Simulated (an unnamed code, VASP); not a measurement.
# Ca3P2 in VASP and in the unnamed code

```
CELL_PARAMETERS angstrom
5.57515 -1.11503 -1.11503
-1.11503 5.57515 -1.11503
-1.11503 -1.11503 5.57515
ATOMIC_POSITIONS crystal
Ca 0.00000 0.50000 0.50000
Ca 0.50000 0.00000 0.50000
Ca 0.50000 0.50000 0.00000
P 0.00000 0.00000 0.00000
P 0.50000 0.50000 0.50000
```

Alike in both runs: task single point; functional LDA; k mesh 8 × 8 × 8; occupations gaussian, width 0.03 eV; no spin polarisation.

|  | VASP | unnamed code |
| --- | --- | --- |
| version | VASP 6.6.1 | unnamed code |
| potentials or method | VASP PAW LDA potentials, release 64 (Ca_sv, P) | scalar-relativistic, plane waves, PAW |
| plane-wave cutoff (eV) | 520 | 420 |
| valence electrons in the cell | 40 | 40 |

```csv
,VASP,unnamed code,unnamed code less VASP
gap on the k mesh at the Fermi level (eV),none,none,-
pressure (GPa),-4.6,-4.6,-0.06
```

LDA's correlation is that of Perdew and Zunger in VASP and of Perdew and Wang (1992) in the unnamed code. A gap of «none» marks a metal or a gap that the smearing closes.
